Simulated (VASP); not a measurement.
Here is a VASP 6.6.1 calculation.

The input INCAR:

```
  PREC = Accurate
  ENCUT = 600
  EDIFF = 1E-8
  ISMEAR = 0
  SIGMA = 0.01
  LREAL = False
  LASPH = True
  NELM = 80
  ALGO = Normal
  ISIF = 3
  LWAVE = False
  LCHARG = True
  IBRION = 6
  NFREE = 2
  POTIM = 0.015
  NSW = 1
```

Contents of KPOINTS:

```
regular mesh
0
Gamma
  10 10 6
```

File POSCAR:

```
C
1.0
    2.1273203072     -1.2282824400      0.0000000000
    2.1273203072      1.2282824400      0.0000000000
   -1.3790696309      0.0000000000      3.5028300786
C
2
Direct
    0.1666444700      0.1666444700      0.9999069600
    0.8333555300      0.8333555300      0.0000930400
```

Potentials or basis: VASP PAW LDA potentials, release 64 (C).

Run with:

```bash
$ cat potpaw_LDA.64/C/POTCAR > POTCAR
$ mpirun -np 1 vasp_std > vasp.out
```

Predict the Voigt bulk modulus.

263 GPa.

Estimate the highest phonon frequency at Γ.

1579 cm⁻¹.

Clamped-ion elastic tensor (GPa):
```
1037  152   -6    0   -1    0
 152 1037   -6    0    1    0
  -6   -6   12    0    0    0
   0    0    0    6    0    1
  -1    1    0    0    3    0
   0    0    0    1    0  442
```

On the elastic constants: the pressures along x, y and z are −5.1, −5.1 and −1.3 GPa, from OUTCAR's first "in kB" line. By the convention of its IBRION = 6 tables, VASP leaves the pressure out of the nine constants of the upper-left block (C11, C12, …, C33). The slopes of stress against strain, which give the moduli and decide stability, include it. So each of those nine had the mean of the pressures along its two axes added, and the others, such as C44, are unchanged. For a stress that isn't hydrostatic this is approximate, and the constants may still be off by about 3.9 GPa. That makes C11 1012 GPa in place of 1017, and the Voigt bulk modulus 263 GPa in place of 267.

Caveat: the cell is under stress, which shifts elastic constants.

Run time: the LDA elastic-constant run behind this (2 atoms in its input) needed 3.2 min of wall time on one MPI rank of Intel Xeon Platinum 8559C (Emerald Rapids). The host was shared with other jobs, which can slow a run.
